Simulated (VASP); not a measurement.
# ZrGaSnH (P3m1) in VASP: single point with r2SCAN

Aim: the single point of ZrGaSnH with r2SCAN.

Program: VASP 6.6.1. These are calculated values, not measurements. Logs are shortened: lines on timing, memory, paths and dates and some standing lists are left out, and cuts for length are marked.

**1. The cell of the first run**

Symmetry: P3m1, No. 156, trigonal system. Conventional cell: a = 3.268 Å, b = 3.268 Å, c = 7.025 Å, α = 90.00°, β = 90.00°, γ = 120.00°. Within 2.6 Å of Zr (site symmetry 3m) lie 3 H at 1.96 Å. Within 3.6 Å of Sn (site symmetry 3m) lie 3 H at 2.75 Å and 3 Ga at 2.95 Å and 3 Zr at 3.15 Å and 6 Sn at 3.27 Å. H (site symmetry 3m) has 3 Zr at 1.96 Å within 2.6 Å. Within 3.6 Å of Ga (site symmetry 3m) lie 1 H at 2.75 Å and 3 Zr at 2.92 Å and 3 Sn at 2.95 Å and 6 Ga at 3.27 Å.

**2. Single point, r2SCAN**

Contents of POSCAR:

```
ZrGaSnH
1.0
    3.2675059855      0.0000000000      0.0000000000
   -1.6337529927      2.8297431904      0.0000000000
    0.0000000000      0.0000000000      7.0246116057
Zr Sn H Ga
1 1 1 1
Direct
    0.0000000000      0.0000000000     -0.0312635181
    0.3333333333      0.6666666667      0.3274189859
    0.6666666667      0.3333333333      1.0422791647
    0.6666666667      0.3333333333      0.6508653675
```

Contents of INCAR.step1:

```
PREC     = Accurate       # precision mode
ENCUT    = 550            # plane-wave cutoff, eV
ISMEAR   = -1             # smearing method
SIGMA    = 0.1            # smearing width, eV
LREAL    = False          # projectors in reciprocal space
LASPH    = True           # aspherical terms in the spheres
NELM     = 120            # most SCF steps
NBANDS   = 28             # bands
GGA      = PE             # functional
ALGO     = Normal         # electronic algorithm
EDIFF    = 1E-5           # SCF threshold, eV
LWAVE    = True           # write WAVECAR
LCHARG   = False          # write CHGCAR
GGA_COMPAT= False
```

Contents of INCAR.step2:

```
PREC     = Accurate       # precision mode
ENCUT    = 550            # plane-wave cutoff, eV
EDIFF    = 1E-6           # SCF threshold, eV
ISMEAR   = -1             # smearing method
SIGMA    = 0.1            # smearing width, eV
LREAL    = False          # projectors in reciprocal space
LASPH    = True           # aspherical terms in the spheres
NELM     = 120            # most SCF steps
ALGO     = Normal         # electronic algorithm
ISIF     = 2              # what is computed and relaxed
LWAVE    = False          # write WAVECAR
LCHARG   = True           # write CHGCAR
METAGGA  = R2SCAN         # meta-GGA
LMIXTAU  = True         
LELF     = True           # ELF
LVHAR    = True         
NBANDS   = 28             # bands
ISTART   = 1            
GGA_COMPAT= False
```

Contents of KPOINTS:

```
Automatic mesh
0
Gamma
  8 8 6
```

Potentials or basis: VASP PAW PBE potentials, release 64 (Zr_sv, Sn_d, H, Ga_d).

Started as:

```bash
$ cat potpaw_PBE.64/Zr_sv/POTCAR potpaw_PBE.64/Sn_d/POTCAR potpaw_PBE.64/H/POTCAR potpaw_PBE.64/Ga_d/POTCAR > POTCAR
$ cp INCAR.step1 INCAR
$ mpirun -np 1 vasp_std > vasp.out
$ cp INCAR.step2 INCAR
$ mpirun -np 1 vasp_std > vasp.out
```

OUTCAR:

```text
PREC = Accurate
   ENCUT = 550
   EDIFF = 1E-6
   ISMEAR = -1
   LREAL = False
   LASPH = True
   NELM = 120
   ISIF = 2
   METAGGA = R2SCAN
   ISTART = 1

 ion  position               nearest neighbor table
   1  0.000  0.000  0.969-   3 1.96   3 1.96   3 1.96   4 2.92   4 2.92   4 2.92   2 3.15   2 3.15
                             2 3.15
   2  0.333  0.667  0.327-   4 2.95   4 2.95   4 2.95   1 3.15   1 3.15   1 3.15
   3  0.667  0.333  0.042-   1 1.96   1 1.96   1 1.96
   4  0.667  0.333  0.651-   1 2.92   1 2.92   1 2.92   2 2.95   2 2.95   2 2.95

  LATTYP: Found a hexagonal cell.
 ALAT       =     3.2675059855
 C/A-ratio  =     2.1498389404

  Lattice vectors:

 A1 = (   3.2675059855,   0.0000000000,   0.0000000000)
 A2 = (  -1.6337529927,   2.8297431904,   0.0000000000)
 A3 = (   0.0000000000,   0.0000000000,   7.0246116057)

Analysis of symmetry for initial positions (statically):
=====================================================================
 Subroutine PRICEL returns:
 Original cell was already a primitive cell.

 Routine SETGRP: Setting up the symmetry group for a
 hexagonal supercell.

 Subroutine GETGRP returns: Found  6 space group operations
 (whereof  6 operations were pure point group operations)
 out of a pool of 24 trial point group operations.

The static configuration has the point symmetry C_3v.

Analysis of symmetry for dynamics (positions and initial velocities):
=====================================================================
 Subroutine PRICEL returns:
 Original cell was already a primitive cell.

 Routine SETGRP: Setting up the symmetry group for a
 hexagonal supercell.

 Subroutine GETGRP returns: Found  6 space group operations
 (whereof  6 operations were pure point group operations)
 out of a pool of 24 trial point group operations.

The dynamic configuration has the point symmetry C_3v.

 Subroutine INISYM returns: Found  6 space group operations
 (whereof  6 operations are pure point group operations),
 and found     1 'primitive' translations

----------------------------------------------------------------------------------------

                                     Primitive cell

  volume of cell :      64.9510

  direct lattice vectors                    reciprocal lattice vectors
     3.267505986  0.000000000  0.000000000     0.306043816  0.176694479  0.000000000
    -1.633752993  2.829743190  0.000000000     0.000000000  0.353388959  0.000000000
     0.000000000  0.000000000  7.024611606     0.000000000  0.000000000  0.142356625

  length of vectors
     3.267505986  3.267505985  7.024611606     0.353388959  0.353388959  0.142356625

  position of ions in fractional coordinates (direct lattice)
     0.000000000  0.000000000  0.968736482
     0.333333333  0.666666667  0.327418986
     0.666666667  0.333333333  0.042279165
     0.666666667  0.333333333  0.650865368

  ion indices of the primitive-cell ions
   primitive index   ion index
                 1           1
                 2           2
                 3           3
                 4           4

----------------------------------------------------------------------------------------

 KPOINTS: Automatic mesh

Automatic generation of k-mesh.
 Grid dimensions read from file:
 generate k-points for:    8    8    6

 Generating k-lattice:

  Cartesian coordinates                     Fractional coordinates (reciprocal lattice)
     0.038255477  0.022086810  0.000000000     0.125000000 -0.000000000  0.000000000
     0.000000000  0.044173620  0.000000000     0.000000000  0.125000000  0.000000000
     0.000000000  0.000000000  0.023726104     0.000000000  0.000000000  0.166666667

  Length of vectors
     0.044173620  0.044173620  0.023726104

  Shift w.r.t. Gamma in fractional coordinates (k-lattice)
     0.000000000  0.000000000  0.000000000

 Subroutine IBZKPT returns following result:
 ===========================================

 Found     50 irreducible k-points:

 Following reciprocal coordinates:
            Coordinates               Weight
  0.000000  0.000000  0.000000      1.000000
  0.125000 -0.000000  0.000000      6.000000
  0.250000 -0.000000  0.000000      6.000000
  0.375000 -0.000000  0.000000      6.000000
  0.500000 -0.000000  0.000000      3.000000
  0.125000  0.125000  0.000000      6.000000
[... 16 lines left out ...]
 -0.125000  0.500000  0.166667     12.000000
  0.250000  0.250000  0.166667     12.000000
 [... further k-points ...]
   k-points           NKPTS =     50   k-points in BZ     NKDIM =     50   number of bands    NBANDS=     28
   number of dos      NEDOS =    301   number of ions     NIONS =      4
   total plane-waves  NPLWV =  42336
   dimension x,y,z NGX =    28 NGY =   28 NGZ =   54
   dimension x,y,z NGXF=    56 NGYF=   56 NGZF=  108
   ions per type =               1   1   1   1
   NGX,Y,Z   is equivalent  to a cutoff of  14.25, 14.25, 12.78 a.u.
   NGXF,Y,Z  is equivalent  to a cutoff of  28.49, 28.49, 25.56 a.u.
 SYSTEM =  unknown system
   PREC   = accura    normal or accurate (medium, high low for compatibility)
   ISTART =      1    job   : 0-new  1-cont  2-samecut
   ICHARG =      0    charge: 1-file 2-atom 10-const
   ISPIN  =      1    spin polarized calculation?
   LNONCOLLINEAR =      F non collinear calculations
   LSORBIT =      F    spin-orbit coupling
   LASPH  =      T    aspherical Exc in radial PAW
   ENCUT  =  550.0 eV  40.42 Ry    6.36 a.u.   6.25  6.25 13.43*2*pi/ulx,y,z
   NELM   =    120;   NELMIN=  2; NELMDL=  0     # of ELM steps
   EDIFF  = 0.1E-05   stopping-criterion for ELM
   LREAL  =      F    real-space projection
   EDIFFG = 0.1E-04   stopping-criterion for IOM
   NSW    =      0    number of steps for IOM
   IBRION =     -1    ionic relax: 0-MD 1-quasi-New 2-CG
   NFREE  =      0    steps in history (QN), initial steepest desc. (CG)
   ISIF   =      2    stress and relaxation
   ISYM   =      2    0-nonsym 1-usesym 2-fastsym
   POTIM  = 0.5000    time-step for ionic-motion
   TEBEG  =    0.0;   TEEND  =   0.0 temperature during run
   PSTRESS=    0.0 pullay stress
   NELECT =      40.0000    total number of electrons
   NUPDOWN=      -1.0000    fix difference up-down
   EMIN   =  10.00;   EMAX   =-10.00  energy-range for DOS
   EFERMI =   0.00;   METHOD = LEGACY
   ISMEAR =    -1;   SIGMA  =   0.10  broadening in eV -4-tet -1-fermi 0-gaus
   EFERMI_NEDOS =   21; number of points for ismear=-14 and -15
   IALGO  =     38    algorithm
   IMIX   =      4    mixing-type and parameters
     AMIX     =   0.40;   BMIX     =  1.00
     AMIX_MAG =   1.60;   BMIX_MAG =  1.00
  volume/ion in A,a.u.               =      16.24       109.58
  Fermi-wavevector in a.u.,A,eV,Ry     =   1.392835  2.632076 26.395147  1.939989
  Thomas-Fermi vector in A             =   2.516539
   LORBIT       =      0    0 simple, 1 ext, 2 COOP (PROOUT), +10 PAW based schemes
   METAGGA = R2SCAN    functional components
   LHFCALC =     F    Hartree Fock is set to
   AEXX    =    0.0000 exact exchange contribution
   IVDW    =     0    specifies the selected vdW correction
   LEPSILON=     F    determine dielectric tensor
   LRPA    =     F    only Hartree local field effects (RPA)
 non-spin polarized calculation
  energy-cutoff  :      550.00
  volume of cell :       64.95
 maximum number of plane-waves:      1923
 NGX is ok and might be reduce to    28
   NGX = 13   NGY = 13   NGZ = 27

 number of electron      40.0000005 magnetization

 Free energy of the ion-electron system (eV)
  ---------------------------------------------------
  ext. energy  EPLUGINS =         0.00000000
  ---------------------------------------------------
  free energy    TOTEN  =       -63.18467656 eV

  energy without entropy =      -63.13143092  energy(sigma->0) =      -63.15805374

 E-fermi :   8.6854     XC(G=0): -12.2846

 val. band max:        8.6468021029   @ k =   0.0000   0.2500   0.3333
 cond. band min:       8.6862237567   @ k =   0.3750   0.1250   0.5000
 fundamental gap:      0.0394216539
 Fermi energy:         8.6853526462

 k-point     1 :       0.0000    0.0000    0.0000
  band No.  band energies     occupation
      1     -41.9093      2.00000
      2     -19.4262      2.00000
      3     -18.9063      2.00000
      4     -18.9063      2.00000
      5     -13.7369      2.00000
      6     -13.7369      2.00000
[... 20 lines left out ...]
     27      17.1562      0.00000
     28      17.1685      0.00000

 k-point     2 :       0.1250   -0.0000    0.0000
  band No.  band energies     occupation
      1     -41.8964      2.00000
      2     -19.4084      2.00000
      3     -19.0233      2.00000
      4     -18.9303      2.00000
      5     -13.7441      2.00000
      6     -13.7075      2.00000
[... 20 lines left out ...]
     27      16.4508      0.00000
     28      17.4969      0.00000

 k-point     3 :       0.2500   -0.0000    0.0000
  band No.  band energies     occupation
      1     -41.8651      2.00000
      2     -19.3688      2.00000
      3     -19.2933      2.00000
      4     -18.9878      2.00000
      5     -13.7679      2.00000
      6     -13.6358      2.00000
[... 20 lines left out ...]
     27      16.0761      0.00000
     28      16.7852      0.00000

 k-point     4 :       0.3750   -0.0000    0.0000
  band No.  band energies     occupation
      1     -41.8335      2.00000
      2     -19.5618      2.00000
      3     -19.3186      2.00000
      4     -19.0445      2.00000
      5     -13.7943      2.00000
      6     -13.6525      2.00000
[... 20 lines left out ...]
     27      15.8413      0.00000
     28      16.4810      0.00000

 k-point     5 :       0.5000   -0.0000    0.0000
  band No.  band energies     occupation
      1     -41.8203      2.00000
      2     -19.6669      2.00000
      3     -19.3008      2.00000
      4     -19.0678      2.00000
      5     -13.8055      2.00000
      6     -13.6686      2.00000
[... 20 lines left out ...]
     27      15.4581      0.00000
     28      15.9047      0.00000

 k-point     6 :       0.1250    0.1250    0.0000
  band No.  band energies     occupation
      1     -41.8743      2.00000
      2     -19.3788      2.00000
      3     -19.2042      2.00000
      4     -18.9846      2.00000
      5     -13.7462      2.00000
      6     -13.6794      2.00000
[... 463 lines left out ...]
      5     -13.7575      2.00000
      6     -13.6354      2.00000
[... 20 lines left out ...]
     27      15.2837      0.00000
     28      16.0442      0.00000

 k-point    22 :       0.3750    0.1250    0.1667
  band No.  band energies     occupation
      1     -41.8203      2.00000
      2     -19.6086      2.00000
      3     -19.3007      2.00000
      4     -19.1322      2.00000
      5     -13.7713      2.00000
      6     -13.6596      2.00000
[... 20 lines left out ...]
     27      15.0422      0.00000
     28      15.5480      0.00000

 k-point    23 :      -0.1250    0.5000    0.1667
  band No.  band energies     occupation
      1     -41.8203      2.00000
      2     -19.6086      2.00000
      3     -19.3007      2.00000
      4     -19.1322      2.00000
      5     -13.7713      2.00000
      6     -13.6597      2.00000
[... 20 lines left out ...]
     27      14.6534      0.00000
     28      15.7289      0.00000

 k-point    24 :       0.2500    0.2500    0.1667
  band No.  band energies     occupation
      1     -41.8203      2.00000
      2     -19.5279      2.00000
      3     -19.3006      2.00000
      4     -19.2191      2.00000
      5     -13.7161      2.00000
      6     -13.6469      2.00000
[... 20 lines left out ...]
     27      15.6277      0.00000
     28      15.7026      0.00000

 [... further k-points ...]

------------------------ aborting loop because EDIFF is reached ----------------------------------------

  FORCE on cell =-STRESS in cart. coord.  units (eV):
  Direction    XX          YY          ZZ          XY          YZ          ZX
  --------------------------------------------------------------------------------------
  -------------------------------------------------------------------------------------
  Total        2.0441649      2.0441649      2.0389457      0.0000000      0.0000000      0.0000000
  in kB       50.4244051     50.4244051     50.2956599      0.0000000      0.0000000      0.0000000
  external PRESSURE =      50.3814901 kB  Pullay stress =       0.0000000 kB

 VOLUME and BASIS-vectors are now :
 -----------------------------------------------------------------------------
  energy-cutoff  :      550.00
  volume of cell :       64.95
      direct lattice vectors                 reciprocal lattice vectors
     3.267505986  0.000000000  0.000000000     0.306043816  0.176694479  0.000000000
    -1.633752993  2.829743190  0.000000000     0.000000000  0.353388959  0.000000000
     0.000000000  0.000000000  7.024611606     0.000000000  0.000000000  0.142356625

 POSITION                                       TOTAL-FORCE (eV/Angst)
 -----------------------------------------------------------------------------------
      0.00000      0.00000      6.80500         0.000000     -0.000000     -0.004643
     -0.00000      1.88650      2.29999         0.000000     -0.000000     -0.001098
      1.63375      0.94325      0.29699         0.000000     -0.000000      0.003088
      1.63375      0.94325      4.57208        -0.000000      0.000000      0.002652
 -----------------------------------------------------------------------------------
    total drift:                               -0.000001      0.000000     -0.007976

  FREE ENERGIE OF THE ION-ELECTRON SYSTEM (eV)
  ---------------------------------------------------
  free  energy   TOTEN  =       -63.1846765556 eV

  energy  without entropy=      -63.1314309162  energy(sigma->0) =      -63.15805374
```

Wall time 7.7 min (1 thread of Intel Xeon 8481C, shared host); peak memory 0.29 GiB.

Results:

```
Free energy            : -63.1847 eV
Pressure               : 5.0 GPa
Largest force          : 0.005 eV/Å
Band gap on the k mesh : zero (bands 20 and 21 overlap by 2.38 eV)
```

Forces in eV/Å, atoms in the order of the input:
```
Zr   0.000  0.000 -0.005
Sn   0.000  0.000 -0.001
H    0.000  0.000  0.003
Ga   0.000  0.000  0.003
```

Levels at points of the mesh, in eV from the Fermi level:
| k point | band 16 | band 17 | band 18 | band 19 | band 20 | band 21 | band 22 | band 23 | band 24 | band 25 |
| --- | --- | --- | --- | --- | --- | --- | --- | --- | --- | --- |
| (0.00, 0.00, 0.00) | -8.00 | -7.48 | -2.19 | 0.63 | 0.63 | 2.71 | 2.95 | 2.95 | 5.59 | 7.52 |
| (0.50, 0.00, 0.00) | -6.68 | -5.51 | -4.35 | -2.30 | -0.84 | 1.28 | 1.52 | 2.19 | 2.89 | 4.87 |
| (0.00, 0.00, 0.50) | -9.51 | -5.55 | -2.96 | 0.65 | 0.65 | 2.87 | 2.96 | 2.96 | 4.90 | 6.91 |
| (0.50, 0.00, 0.50) | -6.45 | -5.70 | -3.59 | -2.94 | -1.71 | 1.07 | 1.89 | 3.17 | 4.48 | 4.56 |

Caveat: the cell stands under pressure; the PAW data sets were made with another functional, which shifts forces and pressure a little; spin-orbit coupling is left out, which moves the levels of the heavy elements.

The gap in the log of VASP goes by the Fermi energy; the results here count the filled bands.